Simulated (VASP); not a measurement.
## Li3Zr8N12 (a cell with a defect): single point with PBE+D3(BJ)

Li3Zr8N12 (a cell with a defect):

```
Li Zr N
1.0
     5.70615   -3.30443    0.00000
     5.70615    3.30443    0.00000
     0.00000    0.00000    8.79721
Li Zr N
3 8 12
Direct
  0.62788 0.45996 0.11210
  0.33801 0.68152 0.86373
  0.61165 0.37933 0.61269
  0.97729 0.32262 0.39189
  0.68952 0.02054 0.36682
  0.02620 0.66190 0.11703
  0.32179 0.97479 0.13507
  0.00472 0.32236 0.87886
  0.63962 0.04010 0.88431
  0.01963 0.67315 0.62275
  0.34823 0.97097 0.60841
  0.03320 0.30217 0.12748
  0.68661 0.94575 0.11481
  0.94681 0.63716 0.36327
  0.35336 0.07954 0.37703
  0.31651 0.68253 0.08371
  0.69003 0.32104 0.38260
  0.05749 0.29544 0.61999
  0.67865 0.96158 0.62962
  0.96712 0.65409 0.87978
  0.33879 0.02324 0.88257
  0.30527 0.68179 0.63157
  0.68588 0.31492 0.89475
```

```
Program                : VASP 6.6.1
Task                   : single point
Functional             : PBE
Dispersion             : D3(BJ)
Potentials or basis    : VASP PAW PBE potentials, release 64 (Li_sv, Zr_sv, N)
Cutoff                 : 520 eV
k mesh                 : 2 × 2 × 1
Occupations            : fermi-dirac, width 0.05 eV
Spin                   : no spin polarisation
Dipole correction      : no
Further INCAR settings : LREAL = Auto; ALGO = Normal; EDIFF = 1e-06; NBANDS = 100
```

```yaml
Largest_force: 3.551 eV/Å
Band_gap_on_the_k_mesh: zero (an odd number of electrons rules out a gap without spin polarisation)
Dispersion_energy_per_atom: -0.270 eV
```

Forces on the atoms (eV/Å):
```
Li  -0.422 -1.160  0.255
Li  -0.059 -0.378  0.053
Li  -0.118 -0.042  0.195
Zr   2.765  0.372 -2.197
Zr  -2.025  1.324 -0.317
Zr  -1.424 -0.704  0.707
Zr   1.970 -0.848 -0.219
Zr  -1.734  1.826 -0.592
Zr   0.325 -1.984 -0.679
Zr  -2.564 -0.181  0.347
Zr   0.342 -0.656  0.845
N    0.396  0.382 -0.429
N   -0.120  0.323  1.529
N    1.760  0.816  1.025
N   -1.018 -1.413 -0.444
N   -0.119  1.024  1.149
N   -1.947  0.920 -0.137
N    0.426  0.705  1.867
N    0.709 -0.157 -0.553
N   -0.077 -0.154 -1.192
N   -0.276  0.054 -0.501
N    1.869 -0.093  0.067
N    1.342  0.026 -0.780
```

Levels at points of the mesh, in eV from the Fermi level:
```tsv
k point	band 78	band 79	band 80	band 81	band 82	band 83	band 84	band 85	band 86	band 87
(0.00, 0.00, 0.00)	-0.66	-0.44	-0.13	-0.08	-0.02	0.03	1.30	1.50	2.52	2.67
(0.50, 0.00, 0.00)	-0.83	-0.69	-0.42	-0.28	-0.22	0.01	2.31	2.55	2.78	3.41
(0.00, 0.50, 0.00)	-0.71	-0.62	-0.35	-0.25	-0.24	-0.10	2.29	2.39	2.84	3.36
(0.50, 0.50, 0.00)	-0.77	-0.59	-0.53	-0.44	-0.33	-0.21	1.61	3.03	3.18	3.31
```

Run time: 4.2 min on 1 thread of Intel(R) Xeon(R) 6975P-C (Granite Rapids), on a shared host, peak memory 0.44 GiB.

Caveat: the k points lie up to 0.71 Å⁻¹ apart, too coarse for converged energies and pressures of a metal; an odd number of electrons without spin polarisation forces a metal; a magnetic or distorted state may lie lower.
